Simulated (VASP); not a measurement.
# RaS (Fm-3m) in VASP: further runs, part 2 of 2

VASP 6.6.1. The steps go on from the part before.

## 3. Single point, r2SCAN (35.58 Å³/atom)

This run uses another cell than the first one, of 35.58 Å³/atom.

Contents of POSCAR:

```
RaS
1.0
    0.0000000000      3.2889470516      3.2889470516
    3.2889470516      0.0000000000      3.2889470516
    3.2889470516      3.2889470516      0.0000000000
Ra S
1 1
Direct
    0.5000000000      0.5000000000      0.5000000000
    0.0000000000      0.0000000000      0.0000000000
```

Contents of INCAR.step1:

```
SYSTEM = RaS
PREC     = Accurate       ! precision mode
ENCUT    = 520            ! plane-wave cutoff, eV
ISMEAR   = 0              ! smearing method
SIGMA    = 0.05           ! smearing width, eV
LREAL    = .False.        ! projectors in reciprocal space
LASPH    = .True.         ! aspherical terms in the spheres
NELM     = 100            ! most SCF steps
NBANDS   = 15             ! bands
GGA      = PE             ! functional
ALGO     = Normal         ! electronic algorithm
EDIFF    = 1E-4           ! SCF threshold, eV
LWAVE    = .True.         ! write WAVECAR
LCHARG   = .False.        ! write CHGCAR
```

Contents of INCAR.step2:

```
SYSTEM = RaS
PREC     = Accurate       ! precision mode
ENCUT    = 520            ! plane-wave cutoff, eV
EDIFF    = 1E-7           ! SCF threshold, eV
ISMEAR   = 0              ! smearing method
SIGMA    = 0.05           ! smearing width, eV
LREAL    = .False.        ! projectors in reciprocal space
LASPH    = .True.         ! aspherical terms in the spheres
NELM     = 100            ! most SCF steps
ALGO     = Normal         ! electronic algorithm
ISIF     = 2              ! what is computed and relaxed
LWAVE    = .False.        ! write WAVECAR
LCHARG   = .False.        ! write CHGCAR
METAGGA  = R2SCAN         ! meta-GGA
LMIXTAU  = .True.       
NBANDS   = 15             ! bands
ISTART   = 1
```

Contents of KPOINTS:

```
Automatic mesh
0
Gamma
  6 6 6
  0 0 0
```

Potentials or basis: VASP PAW PBE potentials, release 64 (Ra_sv, S).

The run is started by

```sh
> cat potpaw_PBE.64/Ra_sv/POTCAR potpaw_PBE.64/S/POTCAR > POTCAR
> cp INCAR.step1 INCAR
> mpirun -np 1 vasp_std > vasp.out
> cp INCAR.step2 INCAR
> mpirun -np 1 vasp_std > vasp.out
```

Wall time 73 s (1 thread of Intel Xeon Platinum 8559C (Emerald Rapids), shared host); peak memory 0.22 GiB.

Results (log left out):

```yaml
Free_energy: -77.0034 eV
Pressure: 0.8 GPa
Band_gap_on_the_k_mesh: 2.74 eV
```

Levels at points of the mesh, in eV from the valence-band top:
| k point | band 4 | band 5 | band 6 | band 7 | band 8 | band 9 | band 10 | band 11 | band 12 | band 13 |
| --- | --- | --- | --- | --- | --- | --- | --- | --- | --- | --- |
| (0.00, 0.00, 0.00) | -9.79 | -9.79 | -0.03 | -0.03 | -0.03 | 3.53 | 4.70 | 4.70 | 4.70 | 5.96 |
| (0.50, 0.00, 0.00) | -9.83 | -8.67 | -1.81 | -0.91 | -0.91 | 5.97 | 6.18 | 7.51 | 7.51 | 8.37 |
| (0.50, 0.50, 0.00) | -10.04 | -10.04 | -0.12 | 0.00 | 0.00 | 2.74 | 6.45 | 7.32 | 8.25 | 8.47 |

Caveat: the PAW data sets were made with another functional, which shifts forces and pressure a little; spin-orbit coupling is left out, which moves the levels of the heavy elements.

## 4. Single point, r2SCAN (36.30 Å³/atom)

Contents of POSCAR:

```
RaS
1.0
    0.0000000000      3.3111703409      3.3111703409
    3.3111703409      0.0000000000      3.3111703409
    3.3111703409      3.3111703409      0.0000000000
Ra S
1 1
Direct
    0.5000000000      0.5000000000      0.5000000000
    0.0000000000      0.0000000000      0.0000000000
```

Contents of INCAR.step1:

```
SYSTEM = RaS
ALGO = Normal ; EDIFF = 1E-4
ENCUT = 520 ; GGA = PE
ISMEAR = 0 ; LASPH = .TRUE.
LCHARG = .FALSE. ; LREAL = .FALSE.
LWAVE = .TRUE. ; NBANDS = 15
NELM = 60 ; PREC = Accurate
SIGMA = 0.05
```

Contents of INCAR.step2:

```
SYSTEM = RaS
ALGO = Normal ; EDIFF = 1E-6
ENCUT = 520 ; ISIF = 2
ISMEAR = 0 ; ISTART = 1
LASPH = .TRUE. ; LCHARG = .FALSE.
LMIXTAU = .TRUE. ; LREAL = .FALSE.
LWAVE = .FALSE. ; METAGGA = R2SCAN
NBANDS = 15 ; NELM = 60
PREC = Accurate ; SIGMA = 0.05
```

Contents of KPOINTS:

```
k-points
0
G
  6 6 6
  0 0 0
```

Potentials or basis: VASP PAW PBE potentials, release 64 (Ra_sv, S).

The run is started by

```sh
> cat potpaw_PBE.64/Ra_sv/POTCAR potpaw_PBE.64/S/POTCAR > POTCAR
> cp INCAR.step1 INCAR
> mpirun -np 1 vasp_std > vasp.out
> cp INCAR.step2 INCAR
> mpirun -np 1 vasp_std > vasp.out
```

OUTCAR:

```text
SYSTEM = RaS
   EDIFF = 1E-6
   ENCUT = 520
   ISIF = 2
   ISMEAR = 0
   ISTART = 1
   LASPH = .TRUE.
   LREAL = .FALSE.
   METAGGA = R2SCAN
   NELM = 60
   PREC = Accurate

 ion  position               nearest neighbor table
   1  0.500  0.500  0.500-
   2  0.000  0.000  0.000-

  LATTYP: Found a face centered cubic cell.
 ALAT       =     6.6223406818

  Lattice vectors:

[... 461 lines left out ...]
     14      10.8925      0.00000
     15      11.5192      0.00000

------------------------ aborting loop because EDIFF is reached ----------------------------------------

  FORCE on cell =-STRESS in cart. coord.  units (eV):
  Direction    XX          YY          ZZ          XY          YZ          ZX
  --------------------------------------------------------------------------------------
  -------------------------------------------------------------------------------------
  Total       -0.0121090     -0.0121090     -0.0121090     -0.0000000     -0.0000000      0.0000000
  in kB       -0.2672052     -0.2672052     -0.2672052     -0.0000000     -0.0000000      0.0000000
  external PRESSURE =      -0.2672052 kB  Pullay stress =       0.0000000 kB

 VOLUME and BASIS-vectors are now :
 -----------------------------------------------------------------------------
  energy-cutoff  :      520.00
  volume of cell :       72.61
      direct lattice vectors                 reciprocal lattice vectors
     0.000000000  3.311170341  3.311170341    -0.151004010  0.151004010  0.151004010
     3.311170341  0.000000000  3.311170341     0.151004010 -0.151004010  0.151004010
     3.311170341  3.311170341  0.000000000     0.151004010  0.151004010 -0.151004010

 POSITION                                       TOTAL-FORCE (eV/Angst)
 -----------------------------------------------------------------------------------
      3.31117      3.31117      3.31117         0.000000      0.000000      0.000000
      0.00000      0.00000      0.00000        -0.000000     -0.000000     -0.000000
 -----------------------------------------------------------------------------------
    total drift:                                0.000000      0.000000      0.000000

  FREE ENERGIE OF THE ION-ELECTRON SYSTEM (eV)
  ---------------------------------------------------
  free  energy   TOTEN  =       -77.0072680188 eV

  energy  without entropy=      -77.0072680188  energy(sigma->0) =      -77.00726802
```

OUTCAR.step1:

```text
SYSTEM = RaS
   EDIFF = 1E-4
   ENCUT = 520
   GGA = PE
   ISMEAR = 0
   LASPH = .TRUE.
   LREAL = .FALSE.
[... 497 lines left out ...]
      3.31117      3.31117      3.31117        -0.000000      0.000000      0.000000
      0.00000      0.00000      0.00000         0.000000     -0.000000     -0.000000
 -----------------------------------------------------------------------------------
    total drift:                                0.000000      0.000000      0.000000

  FREE ENERGIE OF THE ION-ELECTRON SYSTEM (eV)
  ---------------------------------------------------
  free  energy   TOTEN  =        -9.3647750284 eV

  energy  without entropy=       -9.3647750283  energy(sigma->0) =       -9.36477503
```

It took 65 s on 1 thread of Intel Xeon Platinum 8559C (Emerald Rapids), shared host; peak memory 0.23 GiB.

Results:

```yaml
Free_energy: -77.0073 eV
Pressure: 0.0 GPa
Band_gap_on_the_k_mesh: 2.79 eV
```

Levels at points of the mesh, in eV from the valence-band top:
```tsv
k point	band 6	band 7	band 8	band 9	band 10	band 11
(0.00, 0.00, 0.00)	-0.01	-0.01	-0.01	3.46	4.71	4.71
(0.50, 0.00, 0.00)	-1.75	-0.86	-0.86	5.93	6.12	7.43
(0.50, 0.50, 0.00)	-0.14	0.00	0.00	2.79	6.34	7.27
```

Caveat: the PAW data sets were made with another functional, which shifts forces and pressure a little; spin-orbit coupling is left out, which moves the levels of the heavy elements. A k mesh can miss the band edges.
